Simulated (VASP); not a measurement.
Ba, 1 atom in the cell. Symmetry: Im-3m, No. 229, cubic system. Conventional cell: a = 5.013 Å, b = 5.013 Å, c = 5.013 Å, α = 90.00°, β = 90.00°, γ = 90.00°. Ba (site symmetry m-3m) has 14 Ba at 4.34 to 5.01 Å within 5.7 Å. 

| Property | Result |
| --- | --- |
| Program | VASP 6.6.1 |
| Task | relaxation of cell and atoms |
| Functional | PBE |
| Potentials or basis | VASP PAW PBE potentials, release 64 (Ba_sv) |
| Cutoff | 500 eV |
| k mesh | 7 × 7 × 7 |
| Occupations | gaussian, width 0.02 eV |
| Spin | no spin polarisation |
| Dipole correction | no |
| Further INCAR settings | ALGO = Normal; EDIFF = 1e-07; IBRION = 2; EDIFFG = -0.02; NSW = 60; ISIF = 3 |

Potentials or basis: VASP PAW PBE potentials, release 64 (Ba_sv).

Command:

```bash
$ cat potpaw_PBE.64/Ba_sv/POTCAR > POTCAR
$ mpirun -np 1 vasp_std > vasp.out
```

Hardware: 1 thread of Intel Xeon 8481C (shared host).

Problem. Estimate the wall time of this run.

Solution. Run time: 31 s on 1 thread of Intel Xeon 8481C, on a shared host, peak memory 0.18 GiB. Counts: scf iterations 33, k points 20, ion steps 3.
